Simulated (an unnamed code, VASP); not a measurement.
Ti11B24: VASP beside the unnamed code

```
Ti B
1.0
     6.06350    0.00000    0.00000
    -4.54763    7.87672    0.00000
     0.00000    0.00000    6.44836
Ti B
11 24
Direct
  0.00184 0.00171 0.99957
  0.50320 0.66865 0.49955
  0.00507 0.33654 0.99955
  0.00110 0.33239 0.49956
  0.99876 0.66703 0.99966
  0.00262 0.67109 0.49953
  0.50189 0.00174 0.99953
  0.50186 0.00175 0.49958
  0.49892 0.33383 0.99958
  0.50058 0.33482 0.49954
  0.50483 0.66965 0.99958
  0.16761 0.22266 0.25078
  0.33427 0.11233 0.25003
  0.16771 0.22272 0.74844
  0.33425 0.11237 0.74939
  0.16886 0.55771 0.25005
  0.33506 0.44565 0.24921
  0.16878 0.55768 0.74898
  0.33510 0.44568 0.74990
  0.16817 0.89147 0.25004
  0.33624 0.78052 0.24914
  0.16818 0.89149 0.74919
  0.33623 0.78048 0.75004
  0.66767 0.22297 0.24911
  0.83569 0.11199 0.24990
  0.66773 0.22304 0.74998
  0.83570 0.11201 0.74930
  0.66863 0.55778 0.24921
  0.83499 0.44582 0.25010
  0.66869 0.55780 0.74988
  0.83493 0.44586 0.74913
  0.66971 0.89122 0.24986
  0.83634 0.78081 0.25076
  0.66972 0.89120 0.74919
  0.83634 0.78079 0.74831
```

Alike in both runs: task single point; functional PBEsol; k mesh 3 × 2 × 2; occupations methfessel-paxton of order 1, width 0.1 eV; no spin polarisation.

|  | VASP | unnamed code |
| --- | --- | --- |
| version | VASP 6.6.1 | unnamed code |
| potentials or method | VASP PAW PBE potentials, release 64 (Ti_sv, B) | plane-wave PAW DFT |
| plane-wave cutoff (eV) | 420 | 420 |
| valence electrons in the cell | 204 | 204 |

VASP gave:

```
rms of the force components (eV/Å) : 0.018
```

Problem. What did the unnamed code give for the same quantities?

Solution. rms of the force components (eV/Å): 0.019.

VASP's potentials were made for PBE, not for PBEsol, and the unnamed code warns of the same on its side.

The k mesh is coarse, so the values compare programs but aren't converged.

Time and hardware:

|  | VASP | unnamed code |
| --- | --- | --- |
| wall time | not given | 3.2 s |
| run on | 1 core | 8 threads |
| processor | virtual AMD Turin | Intel Xeon 6975P-C (Granite Rapids) |
| launch command | `mpirun -np 1 vasp_std > vasp.out` | `dft run input.yaml --threads 8 --pin off --max-ram 18841MiB --backend cpu --events-out ev --progress --plain --runs-dir out` |

Each run was timed once on a host shared with other jobs, which can slow it. A time includes anything else that the run computed. The unnamed code was a development build. These times show the scale of the cost.
